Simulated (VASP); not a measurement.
# CeTeCl (P4/nmm) in VASP: single point with LDA+U

Aim: the single point of CeTeCl with LDA+U.

Program: VASP 6.6.1. These are calculated values, not measurements. Logs are shortened: lines on timing, memory, paths and dates and some standing lists are left out, and cuts for length are marked.

## Step 1: The cell of the first run

Symmetry: P4/nmm, No. 129, tetragonal system. Conventional cell: a = 4.492 Å, b = 4.492 Å, c = 8.261 Å, α = 90.00°, β = 90.00°, γ = 90.00°. Ce (site symmetry 4mm) has 4 Cl at 3.00 Å and 5 Te at 3.27 to 3.33 Å within 4.0 Å. Cl (site symmetry -4m2) has 4 Ce at 3.00 Å and 4 Cl at 3.18 Å and 4 Te at 3.75 Å within 4.0 Å. Within 4.3 Å of Te (site symmetry 4mm) lie 5 Ce at 3.27 to 3.33 Å and 4 Cl at 3.75 Å and 4 Te at 3.90 Å.

## Step 2: Single point, LDA+U, collinear spin, antiferromagnetic start

Contents of INCAR:

```
SYSTEM = CeTeCl
ALGO = Normal
EDIFF = 1E-6
ENCUT = 500
GGA = CA
GGA_COMPAT = .False.
ISIF = 2
ISMEAR = 0
ISPIN = 2
LASPH = .True.
LCHARG = .False.
LDAU = .True.
LDAUJ = 0 0 0
LDAUL = 3 -1 -1
LDAUPRINT = 1
LDAUTYPE = 2
LDAUU = 8 0 0
LMAXMIX = 6
LORBIT = 11
LREAL = .False.
LWAVE = .False.
MAGMOM = 1.1 -1.1 0 0 0 0
NBANDS = 38
NELM = 200
PREC = Accurate
SIGMA = 0.05
```

Contents of KPOINTS:

```
k-points
0
Gamma
  4 4 3
  0 0 0
```

Contents of POSCAR:

```
CeTeCl
1.0
    4.4919551800      0.0000000000      0.0000000000
    0.0000000000      4.4919551800      0.0000000000
    0.0000000000      0.0000000000      8.2610713400
Ce Cl Te
2 2 2
Direct
    0.0000000000      0.5000000000      0.7585240000
    0.5000000000      0.0000000000      0.2414760000
    0.0000000000      0.0000000000      0.0000000000
    0.5000000000      0.5000000000      0.0000000000
    0.0000000000      0.5000000000      0.3631690000
    0.5000000000      0.0000000000      0.6368310000
```

Potentials or basis: VASP PAW LDA potentials, release 64 (Ce, Cl, Te).

The run is started by

```
$ cat potpaw_LDA.64/Ce/POTCAR potpaw_LDA.64/Cl/POTCAR potpaw_LDA.64/Te/POTCAR > POTCAR
$ mpirun -np 1 vasp_std > vasp.out
```

OUTCAR:

```text
SYSTEM = CeTeCl
   EDIFF = 1E-6
   ENCUT = 500
   GGA = CA
   ISIF = 2
   ISMEAR = 0
   ISPIN = 2
   LASPH = .True.
   LORBIT = 11
   LREAL = .False.
   NELM = 200
   PREC = Accurate

 ion  position               nearest neighbor table
   1  0.000  0.500  0.759-   5 3.27   6 3.33   6 3.33   6 3.33   6 3.33
   2  0.500  0.000  0.241-   6 3.27   5 3.33   5 3.33   5 3.33   5 3.33
   3  0.000  0.000  0.000-
   4  0.500  0.500  0.000-
   5  0.000  0.500  0.363-   1 3.27   2 3.33   2 3.33   2 3.33   2 3.33
   6  0.500  0.000  0.637-   2 3.27   1 3.33   1 3.33   1 3.33   1 3.33

  LATTYP: Found a simple tetragonal cell.
 ALAT       =     4.4919551800
 C/A-ratio  =     1.8390814265

  Lattice vectors:

 A1 = (   4.4919551800,   0.0000000000,   0.0000000000)
 A2 = (   0.0000000000,   4.4919551800,   0.0000000000)
 A3 = (   0.0000000000,   0.0000000000,   8.2610713400)

Analysis of symmetry for initial positions (statically):
=====================================================================
 Subroutine PRICEL returns:
 Original cell was already a primitive cell.

 Routine SETGRP: Setting up the symmetry group for a
 simple tetragonal supercell.

 Subroutine GETGRP returns: Found 16 space group operations
 (whereof  8 operations were pure point group operations)
 out of a pool of 16 trial point group operations.

The static configuration has the point symmetry D_2d.
 The point group associated with its full space group is D_4h.

Analysis of symmetry for dynamics (positions and initial velocities):
=====================================================================
 Subroutine PRICEL returns:
 Original cell was already a primitive cell.

 Routine SETGRP: Setting up the symmetry group for a
 simple tetragonal supercell.

 Subroutine GETGRP returns: Found 16 space group operations
 (whereof  8 operations were pure point group operations)
 out of a pool of 16 trial point group operations.

The dynamic configuration has the point symmetry D_2d.
 The point group associated with its full space group is D_4h.

Analysis of structural, dynamic, and magnetic symmetry:
=====================================================================
 Subroutine PRICEL returns:
 Original cell was already a primitive cell.

 Routine SETGRP: Setting up the symmetry group for a
 simple tetragonal supercell.

 Subroutine GETGRP returns: Found 16 space group operations
 (whereof  8 operations were pure point group operations)
 out of a pool of 16 trial point group operations.

The overall configuration has the point symmetry D_2d.
 The point group associated with its full space group is D_4h.

 Subroutine INISYM returns: Found 16 space group operations
 (whereof  8 operations are pure point group operations),
 and found     1 'primitive' translations

[... 190 lines left out ...]

  0.0036  0.0000 -0.0017  0.0000  0.0000  0.0000  0.0000
  0.0000  0.0036 -0.0000 -0.0000 -0.0000  0.0000 -0.0000
 -0.0017 -0.0000  0.0036 -0.0000  0.0000 -0.0000  0.0000
  0.0000 -0.0000 -0.0000  0.0055  0.0000 -0.0000  0.0000
  0.0000 -0.0000  0.0000  0.0000  0.0036 -0.0000  0.0017
  0.0000  0.0000 -0.0000 -0.0000 -0.0000  0.0060  0.0000
  0.0000 -0.0000  0.0000  0.0000  0.0017  0.0000  0.0036

 occupancies and eigenvectors

  o =  0.0019  v =  0.0000  0.0000  0.0000  0.0000  0.0000  0.0000  0.0000  0.7080 -0.0000  0.7062  0.0000 -0.0000  0.0000  0.0000      0.0000  0.0000  0.0000  0.0000  0.0000  0.0000  0.0000  0.0000  0.0000  0.0000  0.0000  0.0000  0.0000  0.0000
  o =  0.0019  v =  0.0000  0.0000  0.0000  0.0000  0.0000  0.0000  0.0000 -0.0000 -0.0000 -0.0000  0.0000 -0.7062 -0.0000  0.7080      0.0000  0.0000  0.0000  0.0000  0.0000  0.0000  0.0000  0.0000  0.0000  0.0000  0.0000  0.0000  0.0000  0.0000
  o =  0.0036  v =  0.0000  0.0000  0.0000  0.0000  0.0000  0.0000  0.0000  0.0000  1.0000  0.0000  0.0000  0.0000  0.0000  0.0000      0.0000  0.0000  0.0000  0.0000  0.0000  0.0000  0.0000  0.0000  0.0000  0.0000  0.0000  0.0000  0.0000  0.0000
  o =  0.0040  v = -0.0000  1.0000  0.0000  0.0000  0.0000  0.0000  0.0000  0.0000  0.0000  0.0000  0.0000  0.0000  0.0000  0.0000      0.0000  0.0000  0.0000  0.0000  0.0000  0.0000  0.0000  0.0000  0.0000  0.0000  0.0000  0.0000  0.0000  0.0000
  o =  0.0053  v =  0.0000  0.0000  0.0000  0.0000  0.0000  0.0000  0.0000 -0.0000 -0.0000  0.0000 -0.0000  0.7080 -0.0000  0.7062      0.0000  0.0000  0.0000  0.0000  0.0000  0.0000  0.0000  0.0000  0.0000  0.0000  0.0000  0.0000  0.0000  0.0000
  o =  0.0053  v =  0.0000  0.0000  0.0000  0.0000  0.0000  0.0000  0.0000 -0.7062 -0.0000  0.7080  0.0000 -0.0000  0.0000 -0.0000      0.0000  0.0000  0.0000  0.0000  0.0000  0.0000  0.0000  0.0000  0.0000  0.0000  0.0000  0.0000  0.0000  0.0000
  o =  0.0055  v =  0.0000  0.0000  0.0000  0.0000  0.0000  0.0000  0.0000  0.0000 -0.0000 -0.0000  1.0000  0.0000  0.0000  0.0000      0.0000  0.0000  0.0000  0.0000  0.0000  0.0000  0.0000  0.0000  0.0000  0.0000  0.0000  0.0000  0.0000  0.0000
  o =  0.0059  v =  0.0000 -0.0000 -0.0000 -0.0000  0.6244 -0.0000  0.7811  0.0000  0.0000  0.0000  0.0000  0.0000  0.0000  0.0000      0.0000  0.0000  0.0000  0.0000  0.0000  0.0000  0.0000  0.0000  0.0000  0.0000  0.0000  0.0000  0.0000  0.0000
  o =  0.0059  v = -0.7811 -0.0000  0.6244  0.0000  0.0000  0.0000  0.0000  0.0000  0.0000  0.0000  0.0000  0.0000  0.0000  0.0000      0.0000  0.0000  0.0000  0.0000  0.0000  0.0000  0.0000  0.0000  0.0000  0.0000  0.0000  0.0000  0.0000  0.0000
  o =  0.0060  v = -0.0000  0.0000  0.0000 -1.0000 -0.0000 -0.0000 -0.0000  0.0000  0.0000  0.0000  0.0000  0.0000  0.0000  0.0000      0.0000  0.0000  0.0000  0.0000  0.0000  0.0000  0.0000  0.0000  0.0000  0.0000  0.0000  0.0000  0.0000  0.0000
  o =  0.0060  v =  0.0000  0.0000  0.0000  0.0000  0.0000  0.0000  0.0000 -0.0000  0.0000  0.0000  0.0000 -0.0000 -1.0000 -0.0000      0.0000  0.0000  0.0000  0.0000  0.0000  0.0000  0.0000  0.0000  0.0000  0.0000  0.0000  0.0000  0.0000  0.0000
  o =  0.0066  v =  0.0000 -0.0000 -0.0000 -0.0000  0.0000  1.0000  0.0000  0.0000  0.0000  0.0000  0.0000  0.0000  0.0000  0.0000      0.0000  0.0000  0.0000  0.0000  0.0000  0.0000  0.0000  0.0000  0.0000  0.0000  0.0000  0.0000  0.0000  0.0000
  o =  0.5111  v =  0.6244 -0.0000  0.7811 -0.0000 -0.0000 -0.0000  0.0000  0.0000  0.0000  0.0000  0.0000  0.0000  0.0000  0.0000      0.0000  0.0000  0.0000  0.0000  0.0000  0.0000  0.0000  0.0000  0.0000  0.0000  0.0000  0.0000  0.0000  0.0000
  o =  0.5111  v =  0.0000 -0.0000 -0.0000 -0.0000  0.7811  0.0000 -0.6244  0.0000  0.0000  0.0000  0.0000  0.0000  0.0000  0.0000      0.0000  0.0000  0.0000  0.0000  0.0000  0.0000  0.0000  0.0000  0.0000  0.0000  0.0000  0.0000  0.0000  0.0000

 number of electron      50.0000003 magnetization      -0.0000000

 Free energy of the ion-electron system (eV)
  ---------------------------------------------------
  ext. energy  EPLUGINS =         0.00000000
  ---------------------------------------------------
  free energy    TOTEN  =       -31.08895149 eV

  energy without entropy =      -31.05338201  energy(sigma->0) =      -31.07116675

 E-fermi :   6.0270     XC(G=0): -10.0865

 val. band max:        6.0216665496   @ k =   0.2500   0.0000   0.3333
 cond. band min:       6.0287339132   @ k =   0.5000   0.2500   0.3333
 fundamental gap:      0.0070673636
 Fermi energy:         6.0269957532

 spin component 1

 k-point     1 :       0.0000    0.0000    0.0000
  band No.  band energies     occupation
      1     -28.7277      1.00000
      2     -28.2823      1.00000
      3     -11.9487      1.00000
      4     -11.5062      1.00000
      5     -11.5062      1.00000
      6     -11.3497      1.00000
[... 469 lines left out ...]
     36      10.0528      0.00000
     37      10.0871      0.00000
 Fermi energy:         6.0269957532

 spin component 2

 k-point     1 :       0.0000    0.0000    0.0000
  band No.  band energies     occupation
      1     -28.7277      1.00000
      2     -28.2823      1.00000
      3     -11.9487      1.00000
      4     -11.5062      1.00000
      5     -11.5062      1.00000
      6     -11.3497      1.00000
[... 469 lines left out ...]
     36      10.0528      0.00000
     37      10.0871      0.00000
 [bands above 37 left out]

------------------------ aborting loop because EDIFF is reached ----------------------------------------

  FORCE on cell =-STRESS in cart. coord.  units (eV):
  Direction    XX          YY          ZZ          XY          YZ          ZX
  --------------------------------------------------------------------------------------
  -------------------------------------------------------------------------------------
  Total       -3.1352568     -3.1352568     -2.9018581      0.0000000      0.0000000      0.0000000
  in kB      -30.1353684    -30.1353684    -27.8919931      0.0000000      0.0000000      0.0000000
  external PRESSURE =     -29.3875766 kB  Pullay stress =       0.0000000 kB

 VOLUME and BASIS-vectors are now :
 -----------------------------------------------------------------------------
  energy-cutoff  :      500.00
  volume of cell :      166.69
      direct lattice vectors                 reciprocal lattice vectors
     4.491955180  0.000000000  0.000000000     0.222620209  0.000000000  0.000000000
     0.000000000  4.491955180  0.000000000     0.000000000  0.222620209  0.000000000
     0.000000000  0.000000000  8.261071340     0.000000000  0.000000000  0.121049675

 POSITION                                       TOTAL-FORCE (eV/Angst)
 -----------------------------------------------------------------------------------
      0.00000      2.24598      6.26622        -0.000000      0.000000      0.274507
      2.24598      0.00000      1.99485        -0.000000      0.000000     -0.274507
      0.00000      0.00000      0.00000         0.000000     -0.000000      0.000000
      2.24598      2.24598      0.00000        -0.000000      0.000000      0.000000
      0.00000      2.24598      3.00017        -0.000000      0.000000      0.063470
      2.24598      0.00000      5.26091        -0.000000      0.000000     -0.063470
 -----------------------------------------------------------------------------------
    total drift:                                0.000000      0.000000     -0.000000

  FREE ENERGIE OF THE ION-ELECTRON SYSTEM (eV)
  ---------------------------------------------------
  free  energy   TOTEN  =       -31.0889514887 eV

  energy  without entropy=      -31.0533820056  energy(sigma->0) =      -31.07116675

 total charge

# of ion       s       p       d       f       tot
--------------------------------------------------
    1        2.029   5.715   0.630   1.077   9.450
    2        2.029   5.715   0.630   1.077   9.450
    3        1.595   3.533   0.000   0.000   5.128
    4        1.595   3.533   0.000   0.000   5.128
    5        1.356   2.097   0.015   0.000   3.467
    6        1.356   2.097   0.015   0.000   3.467
--------------------------------------------------
tot          9.960  22.689   1.289   2.153  36.091

 magnetization (x)

# of ion       s       p       d       f       tot
--------------------------------------------------
    1        0.002   0.002  -0.015  -1.019  -1.030
    2       -0.002  -0.002   0.015   1.019   1.030
    3        0.000   0.000   0.000   0.000   0.000
    4        0.000   0.000   0.000   0.000   0.000
    5       -0.001  -0.015   0.000   0.000  -0.016
    6        0.001   0.015  -0.000   0.000   0.016
--------------------------------------------------
tot          0.000   0.000   0.000   0.000   0.000
```

Wall time 58 min (1 thread of Intel Xeon 8259CL, shared host); peak memory 0.34 GiB.

What came out:

```
Free energy                                           : -31.0890 eV
Pressure                                              : -2.9 GPa
Largest force                                         : 0.275 eV/Å
Band gap on the k mesh                                : zero (filled and empty bands overlap)
Net moment                                            : 0.00 μB per cell
Site moments                                          : Ce -1.03, +1.03; Cl +0.00; Te -0.02, +0.02 μB
Valence electrons inside the program's atomic spheres : Ce 9.45; Cl 5.13; Te 3.47
```

Forces in eV/Å, atoms in the order of the input:
```
Ce   0.000  0.000  0.275
Ce   0.000  0.000 -0.275
Cl   0.000  0.000  0.000
Cl   0.000  0.000  0.000
Te   0.000  0.000  0.063
Te   0.000  0.000 -0.063
```

Stress tensor (GPa, compression positive):
```
-3.01  0.00  0.00
 0.00 -3.01  0.00
 0.00  0.00 -2.79
```

Eigenvalues of the final occupation matrices:
| site | spin | trace | eigenvalues |
| --- | --- | --- | --- |
| site 1 f | 1 | 0.03 | 0.00 0.00 0.00 0.01 0.01 0.01 0.01 |
| site 1 f | 2 | 1.05 | 0.00 0.01 0.01 0.01 0.01 0.51 0.51 |
| site 2 f | 1 | 1.05 | 0.00 0.01 0.01 0.01 0.01 0.51 0.51 |
| site 2 f | 2 | 0.03 | 0.00 0.00 0.00 0.01 0.01 0.01 0.01 |

Caveat: the magnetic or orbital state may not be the lowest; spin-orbit coupling is left out, which moves the levels of the heavy elements. The state reached can hang on the start; a lower one may exist.
